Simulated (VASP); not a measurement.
Crystal: Zn5Se2S3.

```
CELL_PARAMETERS angstrom
0.00725 -3.89458 0.06680
3.87643 -0.00725 -0.03108
-2.05162 1.71499 13.69648
ATOMIC_POSITIONS crystal
Zn 0.04612 0.96575 0.00471
Zn 0.57119 0.59392 0.21230
Zn 0.19464 0.20398 0.39881
Zn 0.80463 0.83777 0.59786
Zn 0.39618 0.35317 0.79015
Se 0.54070 0.05498 0.10315
Se 0.92401 0.44718 0.89427
S 0.12799 0.66419 0.30237
S 0.77107 0.23142 0.49774
S 0.37347 0.89765 0.69865
```

* Program: VASP 6.6.1
* Task: relaxation of cell and atoms
* Functional: PBE
* Potentials or basis: VASP PAW PBE potentials, release 64 (Zn, Se, S)
* Cutoff: 600 eV
* k mesh: 4 × 4 × 4
* Occupations: gaussian, width 0.1 eV
* Spin: no spin polarisation

At the start: pressure 5.4 GPa; volume 20.70 Å³/atom.

**Question.** How do energy, volume and symmetry change on relaxing?

**Answer.** Over 20 steps the energy falls by 120.1 meV/atom and the volume is 21.54 Å³/atom (+4.1 %); space group P1 (No. 1, to 0.1 Å) before, I-4m2 (No. 119, to 0.1 Å).

The path:
```csv
step,energy change (eV),largest force (eV/Å),pressure (GPa),volume (Å³)
1,0.0000,4.3332,5.41,206.97
2,-0.8438,0.9350,-2.90,228.49
3,-0.9236,0.7464,-1.24,221.81
4,-1.0753,0.4662,-0.47,217.80
5,-1.1262,0.3362,0.56,213.87
6,-1.1569,0.2023,0.05,215.38
7,-1.1602,0.2058,-0.16,216.06
8,-1.1711,0.1476,0.02,215.54
9,-1.1796,0.1745,0.32,214.55
10,-1.1875,0.1467,-0.03,215.61
11,-1.1898,0.1289,-0.27,216.44
12,-1.1947,0.0727,0.01,215.55
13,-1.1957,0.0787,0.16,214.99
14,-1.1980,0.0473,0.04,215.45
15,-1.1984,0.0565,-0.06,215.77
16,-1.1994,0.0405,-0.01,215.58
17,-1.1995,0.0522,0.03,215.48
18,-1.2002,0.0313,-0.01,215.60
19,-1.2003,0.0311,-0.04,215.67
20,-1.2008,0.0235,0.06,215.42
```

Final structure:
```xyz
10
Lattice="0.0013 -3.9479 0.0001 3.9478 -0.0001 -0.0003 -1.9750 1.9745 13.8218" Properties=species:S:1:pos:R:3 pbc="T T T"
Zn    1.9581    1.9720   13.8200
Zn    1.9711   -1.9677    2.9485
Zn    0.0078    0.0062    5.5953
Zn    1.9829   -1.9749    8.2297
Zn    0.0015   -0.0073   10.8717
Se   -0.0042   -1.9738    1.4730
Se   -0.0113   -1.9786   12.3480
S     1.9796    0.0048    4.2714
S     0.0074   -1.9708    6.9120
S     1.9767   -0.0031    9.5493
```

The PBE cell relaxation behind this (10 atoms in its input) took 48 min (wall time) on 4 MPI ranks of virtual AMD Turin. The command was `mpirun -np 4 vasp_std > vasp.out`. The host was shared with other jobs.
